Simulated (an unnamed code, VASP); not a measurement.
**Two plane-wave programs on PtSe2**

```xyz
3
Lattice="3.5552 0.0000 0.0000 -1.7776 3.0789 0.0000 0.0000 0.0000 32.0000" Properties=species:S:1:pos:R:3 pbc="T T T"
Pt    0.0000    0.0000   16.0000
Se    0.0000    2.0526   17.5181
Se    0.0000    2.0526   14.4819
```

Alike in both runs: functional PBE; dispersion D3(BJ); k mesh 9 × 9 × 1; occupations gaussian, width 0.1 eV; no spin polarisation.

The unnamed code relaxed the structure, and its values are those at the end. VASP's run is a single point on that final structure, the one shown.

|  | VASP | unnamed code |
| --- | --- | --- |
| version | VASP 6.6.1 | unnamed code |
| potentials or method | VASP PAW PBE potentials, release 64 (Pt, Se), cutoff 400 eV | scalar-relativistic, plane waves, PAW |
| valence electrons in the cell | 22 | 50 |

|  | VASP | unnamed code | unnamed code less VASP |
| --- | --- | --- | --- |
| gap on the k mesh at the Fermi level (eV) | none | none | - |
| rms of the force components (eV/Å) | 0.002 | 0.004 | +0.0024 |
| work function, face that differs most (eV) | 4.79 | 4.78 | -0.006 |

A gap of «none» marks a metal or a gap that the smearing closes. VASP's potentials hold 22 valence electrons a cell and the unnamed code's 50, so a difference there can come from the potentials and not from the codes.

Neither program's run includes spin-orbit coupling.

Time and hardware:

|  | unnamed code | VASP |
| --- | --- | --- |
| wall time | 42 s | not given |
| run on | 2 threads | 1 core |
| processor | Intel Xeon Platinum 8488C (Sapphire Rapids) | Intel Xeon 8259CL |
| launch command | `dft run input.yaml --threads 2 --pin off --max-ram 6144MiB --backend cpu --events-out ev --progress --plain --runs-dir out` | `mpirun -np 1 vasp_std > vasp.out` |

Each run was timed once on a host shared with other jobs, which can slow it. The unnamed code's time covers its whole relaxation, of 6 steps. The unnamed code was a development build. These times show the scale of the cost.
